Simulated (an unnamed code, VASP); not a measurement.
**HC12: VASP beside the unnamed code**

```xyz
13
Lattice="4.9312 0.0000 0.0000 0.0000 4.0099 0.0000 0.0000 0.0000 21.6014" Properties=species:S:1:pos:R:3 pbc="T T T"
C     1.2328    1.5145    4.0000
C     3.6984    1.5145    4.0000
C     0.0000    1.8930    4.6020
C     2.4656    1.8930    4.6020
C     0.0000    2.6503    5.8068
C     2.4656    2.6503    5.8068
C     1.2328    3.0089    6.3993
C     3.6984    3.0089    6.3993
C     1.2328    3.7745    7.6744
C     3.6984    3.7745    7.6744
C     0.0000    0.0940    8.2014
C     2.4656    0.0940    8.2014
H     0.8219    1.4306   10.7014
```

Alike in both runs: task single point; functional PBE; dispersion D3(BJ); k mesh 6 × 7 × 1; occupations gaussian, width 0.05 eV; collinear spin.

```csv
,VASP,unnamed code
version,VASP 6.6.1,unnamed code
potentials or method,"VASP PAW PBE potentials, release 64 (C, H)","scalar-relativistic, plane waves, PAW"
plane-wave cutoff (eV),520,420
valence electrons in the cell,49,49
```

```tsv
	VASP	unnamed code	unnamed code less VASP
rms of the force components (eV/Å)	0.960	0.998	+0.0385
net moment per atom (μB)	0.02	0.08	+0.056
size of the moment on the site where the two differ most (μB)	0.36	0.82	+0.455
```

Site moments also hang on the region over which each program counts them. Atom by atom the forces differ by 0.265 eV/Å (rms over components).

Time and hardware:

- unnamed code: 83 s of wall time on 2 threads of an Arm Neoverse V2, started by `dft run input.yaml --threads 2 --pin off --max-ram 6144MiB --backend cpu --events-out ev --progress --plain --runs-dir out`.

Each time is that of a single run on a host shared with other jobs, which can slow it. A time includes anything else that the run computed. The unnamed code was a development build.
